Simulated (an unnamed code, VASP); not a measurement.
# Co7H in VASP and in the unnamed code

```
Co H
1.0
     2.50700    0.00000    0.00000
     1.25350    2.17113    0.00000
     0.00000    0.00000   26.20700
Co H
7 1
Direct
  0.00000 0.00000 0.28391
  0.66667 0.66667 0.35475
  0.00000 0.00000 0.42905
  0.66667 0.66667 0.50185
  0.00000 0.00000 0.57539
  0.66667 0.66667 0.64859
  0.00000 0.00000 0.72131
  0.33333 0.33333 0.75429
```

Alike in both runs: functional LDA; k mesh 16 × 16 × 1; occupations gaussian, width 0.1 eV; collinear spin.

The unnamed code relaxed the structure, and its values are those at the end. VASP's run is a single point on that final structure, the one shown.

|  | VASP | unnamed code |
| --- | --- | --- |
| version | VASP 6.6.1 | unnamed code |
| potentials or method | VASP PAW LDA potentials, release 64 (Co, H) | scalar-relativistic, plane waves, PAW |
| plane-wave cutoff (eV) | 520 | 420 |
| valence electrons in the cell | 64 | 120 |

The unnamed code gave:

- rms of the force components (eV/Å): 0.001
- net moment per atom (μB): 1.31
- size of the moment on the site where the two differ most (μB): 1.60

Question: Estimate VASP's values.

Answer: rms of the force components (eV/Å): 0.013; net moment per atom (μB): 1.29; size of the moment on the site where the two differ most (μB): 1.51.

LDA's correlation is that of Perdew and Zunger in VASP and of Perdew and Wang (1992) in the unnamed code. Site moments also hang on the region over which each program counts them. VASP's potentials hold 64 valence electrons a cell and the unnamed code's 120, so a difference there can come from the potentials and not from the codes. The unnamed code's warnings: no starting moments, vacuum density over bound.

How long it took:

- unnamed code: 62 s of wall time on 8 threads of an Intel Xeon Platinum 8488C (Sapphire Rapids), started by `dft run input.yaml --threads 8 --pin off --max-ram 24576MiB --backend cpu --events-out ev --progress --plain --runs-dir out`.

Each time is that of a single run on a host shared with other jobs, which can slow it. The unnamed code's time covers its whole relaxation, of 6 steps. The unnamed code was a development build.
